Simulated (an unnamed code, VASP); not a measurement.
One calculation of Si2P3, two programs

```
Si P
1.0
     4.76073    0.00000    0.00000
     0.00000    4.76073    0.00000
     0.00000    0.00000    4.76073
Si P
2 3
Direct
  0.00000 0.00000 0.00000
  0.50000 0.50000 0.50000
  0.50000 0.00000 0.00000
  0.00000 0.50000 0.00000
  0.00000 0.00000 0.50000
```

Alike in both runs: task single point; functional PBE; k mesh 4 × 4 × 4; occupations gaussian, width 0.1 eV; no spin polarisation.

```csv
,VASP,unnamed code
version,VASP 6.6.1,unnamed code
potentials or method,"VASP PAW PBE potentials, release 64 (Si, P)","scalar-relativistic, plane waves, PAW"
plane-wave cutoff (eV),520,420
valence electrons in the cell,23,23
```

```csv
,VASP,unnamed code,unnamed code less VASP
gap on the k mesh at the Fermi level (eV),none,none,-
pressure (GPa),-9.6,-9.5,+0.05
```

A gap of «none» marks a metal or a gap that the smearing closes.

Time and hardware:

|  | VASP | unnamed code |
| --- | --- | --- |
| wall time | not given | 1.2 s |
| run on | 1 core | 1 thread |
| processor | Intel Xeon Platinum 8259CL (Skylake/Cascade Lake) | Arm Neoverse V2 |
| launch command | `mpirun -np 1 vasp_std > vasp.out` | `dft run input.yaml --threads 1 --pin off --max-ram 2560MiB --backend cpu --events-out ev --progress --plain --runs-dir out` |

Each time is that of a single run on a shared host, so it is rough. A time includes anything else that the run computed. The unnamed code was a development build. These times show the scale of the cost.
